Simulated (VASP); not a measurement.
A run of VASP 6.6.1 is set up as follows.

INCAR

```
SYSTEM = NaTlTe2
PREC     = Accurate       ! precision mode
ENCUT    = 520            ! plane-wave cutoff, eV
EDIFF    = 1E-6           ! SCF threshold, eV
ISMEAR   = -1             ! smearing method
SIGMA    = 0.02           ! smearing width, eV
LREAL    = .FALSE.        ! projectors in reciprocal space
LASPH    = .TRUE.         ! aspherical terms in the spheres
NELM     = 60             ! most SCF steps
ALGO     = Normal         ! electronic algorithm
ISIF     = 2              ! what is computed and relaxed
LWAVE    = .FALSE.        ! write WAVECAR
LCHARG   = .FALSE.        ! write CHGCAR
GGA      = PE             ! functional
NBANDS   = 24             ! bands
```

Contents of KPOINTS:

```
Automatic mesh
0
G
  4 4 4
  0 0 0
```

POSCAR

```
NaTlTe2
1.0
    4.6067216355      0.0000000000      0.0000000000
    0.0000000000      4.6067216355      0.0000000000
    0.0000000000      0.0000000000      7.3157144444
Na Te Tl
1 2 1
Direct
    0.0000000000      0.0000000000      0.0000000000
    0.0000000000      0.5000000000      0.2678112329
    0.5000000000      0.0000000000      0.7321887671
    0.5000000000      0.5000000000      0.5000000000
```

Potentials or basis: VASP PAW PBE potentials, release 64 (Na_pv, Te, Tl_d).

Run with:

```console
$ cat potpaw_PBE.64/Na_pv/POTCAR potpaw_PBE.64/Te/POTCAR potpaw_PBE.64/Tl_d/POTCAR > POTCAR
$ mpirun -np 1 vasp_std > vasp.out
```

Q: What does it give for the pressure?

A: 1.7 GPa.

Q: What does it give for the band gap on the k mesh?

A: 0.09 eV.

Forces in eV/Å, atoms in the order of the input:
```
Na   0.000  0.000  0.000
Te   0.000  0.000 -0.201
Te   0.000  0.000  0.201
Tl   0.000  0.000  0.000
```

Caveat: spin-orbit coupling is left out, which moves the levels of the heavy elements. A k mesh can miss the band edges.

The PBE single point behind this (4 atoms in its input) needed 63 s of wall time on one MPI rank of virtual AMD Turin. The host was shared with other jobs.
